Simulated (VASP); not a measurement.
**ZnCu2SnSe4: single point with PBEsol**

ZnCu2SnSe4:

```
Sn Se Zn Cu
1.0
    -2.77021    2.77021    5.73983
     2.77021   -2.77021    5.73983
     2.77021    2.77021   -5.73983
Sn Se Zn Cu
1 4 1 2
Direct
  0.50000 0.50000 0.00000
  0.36347 0.88971 0.99322
  0.89649 0.37025 0.00678
  0.11029 0.10351 0.47375
  0.62975 0.63653 0.52625
  0.75000 0.25000 0.50000
  0.00000 0.00000 0.00000
  0.25000 0.75000 0.50000
```

```json
{"Program": "VASP 6.6.1", "Task": "single point", "Functional": "PBEsol", "Potentials or basis": "VASP PAW PBE potentials, release 64 (Sn_d, Se, Zn, Cu)", "Cutoff": "520 eV", "k mesh": "6 × 6 × 6", "Occupations": "fermi-dirac, width 0.05 eV", "Spin": "no spin polarisation", "Dipole correction": "no", "Further INCAR settings": "ALGO = Normal; EDIFF = 1e-07; NBANDS = 46"}
```

- Pressure: 2.4 GPa
- Largest force: 0.298 eV/Å
- Band gap on the k mesh: zero (filled and empty bands touch)

Forces on the atoms (eV/Å):
```
Sn   0.000  0.000  0.000
Se   0.093 -0.273  0.078
Se  -0.093  0.273  0.078
Se  -0.273 -0.093 -0.078
Se   0.273  0.093 -0.078
Zn   0.000  0.000  0.000
Cu   0.000  0.000  0.000
Cu   0.000  0.000  0.000
```

Stress tensor (GPa, compression positive):
```
2.78 0.00 0.00
0.00 2.78 0.00
0.00 0.00 1.54
```

Levels at points of the mesh, in eV from the Fermi level:
```csv
k point,band 34,band 35,band 36,band 37,band 38,band 39
"(0.00, 0.00, 0.00)",-0.20,-0.13,-0.06,-0.06,1.64,2.41
"(0.50, 0.00, 0.00)",-1.45,-1.29,-0.74,1.46,2.63,2.84
"(0.50, 0.50, 0.00)",-0.87,-0.64,-0.53,0.24,1.71,2.78
"(0.50, 0.50, 0.50)",-1.31,-1.06,-1.06,0.90,1.49,1.49
```

It took 20 min on 1 thread of Intel Xeon 8259CL, on a shared host, peak memory 0.61 GiB.

Caveat: semilocal functionals underestimate gaps, and a narrow one can read as zero; the PAW data sets were made with another functional, which shifts forces and pressure a little; spin-orbit coupling is left out, which moves the levels of the heavy elements. With open d or f shells a metallic result of PBEsol can be an artefact of self-interaction; +U or a hybrid may open a gap.
